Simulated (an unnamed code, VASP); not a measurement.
Si16B: VASP beside the unnamed code

INCAR

```
ALGO = Normal
EDIFF = 1E-6
EDIFFG = -0.08
ENCUT = 520
GGA = PE
IBRION = 2
ISIF = 2
ISMEAR = -1
ISPIN = 2
IVDW = 12
KPAR = 2
LASPH = True
LCHARG = False
LORBIT = 11
LREAL = Auto
LWAVE = False
MAGMOM = 0 0 0 0 0 0 0 0 0 0 0 0 0 0 0 0 1
NELM = 150
NSW = 45
PREC = Accurate
SIGMA = 0.05
```

Contents of KPOINTS:

```
k-points
0
Gamma
  2 2 2
```

POSCAR

```
Si16B
1.0
    0.0000000000      5.4300000000      5.4300000000
    5.4300000000      0.0000000000      5.4300000000
    5.4300000000      5.4300000000      0.0000000000
Si B
16 1
Direct
    0.0000000000      0.0000000000      0.0000000000
    0.1250000000      0.1250000000      0.1250000000
    0.0000000000      0.0000000000      0.5000000000
    0.1250000000      0.1250000000      0.6250000000
    0.0000000000      0.5000000000      0.0000000000
    0.1250000000      0.6250000000      0.1250000000
    0.0000000000      0.5000000000      0.5000000000
    0.1250000000      0.6250000000      0.6250000000
    0.5000000000      0.0000000000      0.0000000000
    0.6250000000      0.1250000000      0.1250000000
    0.5000000000      0.0000000000      0.5000000000
    0.6250000000      0.1250000000      0.6250000000
    0.5000000000      0.5000000000      0.0000000000
    0.6250000000      0.6250000000      0.1250000000
    0.5000000000      0.5000000000      0.5000000000
    0.6250000000      0.6250000000      0.6250000000
    0.8152241000      0.3210276000      0.8117742000
```

Input for the unnamed code:

```yaml
crystal:
  lattice:
    - [0.0, 5.43, 5.43]
    - [5.43, 0.0, 5.43]
    - [5.43, 5.43, 0.0]
  atoms:
    - { symbol: Si, position: [0.0, 0.0, 0.0] }
    - { symbol: Si, position: [0.125, 0.125, 0.125] }
    - { symbol: Si, position: [0.0, 0.0, 0.5] }
    - { symbol: Si, position: [0.125, 0.125, 0.625] }
    - { symbol: Si, position: [0.0, 0.5, 0.0] }
    - { symbol: Si, position: [0.125, 0.625, 0.125] }
    - { symbol: Si, position: [0.0, 0.5, 0.5] }
    - { symbol: Si, position: [0.125, 0.625, 0.625] }
    - { symbol: Si, position: [0.5, 0.0, 0.0] }
    - { symbol: Si, position: [0.625, 0.125, 0.125] }
    - { symbol: Si, position: [0.5, 0.0, 0.5] }
    - { symbol: Si, position: [0.625, 0.125, 0.625] }
    - { symbol: Si, position: [0.5, 0.5, 0.0] }
    - { symbol: Si, position: [0.625, 0.625, 0.125] }
    - { symbol: Si, position: [0.5, 0.5, 0.5] }
    - { symbol: Si, position: [0.625, 0.625, 0.625] }
    - { symbol: B, position: [0.8152241, 0.3210276, 0.8117742], spin: 1.0 }
magnetization:
  spin_polarized: true
basis:
  ecutwfc: 420.0
kpoints:
  mp_grid: { grid: [2, 2, 2] }
hamiltonian:
  xc: pbe
  dispersion: d3bj
  pseudopotentials: { kind: paw, paw: { folder: soft_1 } }
scf:
  occupations: { method: fermi_dirac, width: 0.05 }
  lower_state_search: "off"
relax:
  f_tol: 0.08
  max_steps: 25
  adjacent_minimum: "off"
```

Alike in both runs: task relaxation of the atoms; functional PBE; dispersion D3(BJ); k mesh 2 × 2 × 2; occupations fermi-dirac, width 0.05 eV; collinear spin.

|  | VASP | unnamed code |
| --- | --- | --- |
| version | VASP 6.6.1 | unnamed code |
| potentials or method | VASP PAW PBE potentials, release 64 (Si, B) | scalar-relativistic, plane waves, PAW |
| plane-wave cutoff (eV) | 520 | 420 |
| valence electrons in the cell | 67 | 67 |

|  | VASP | unnamed code | unnamed code less VASP |
| --- | --- | --- | --- |
| net moment per atom (μB) | 0.00 | 0.00 | 0.000 |

The unnamed code's warnings: seeded moment not kept.

The k mesh is coarse, so the values compare programs but aren't converged.

How long it took:

- unnamed code: 64 s of wall time on 1 thread of an Arm Neoverse V1, started by `dft run input.yaml --threads 1 --pin off --max-ram 3072MiB --backend cpu --events-out ev --progress --plain --runs-dir out`.

Each time is that of a single run on a host shared with other jobs, which can slow it. The unnamed code's time covers its whole relaxation, of 3 steps. The unnamed code was a development build.
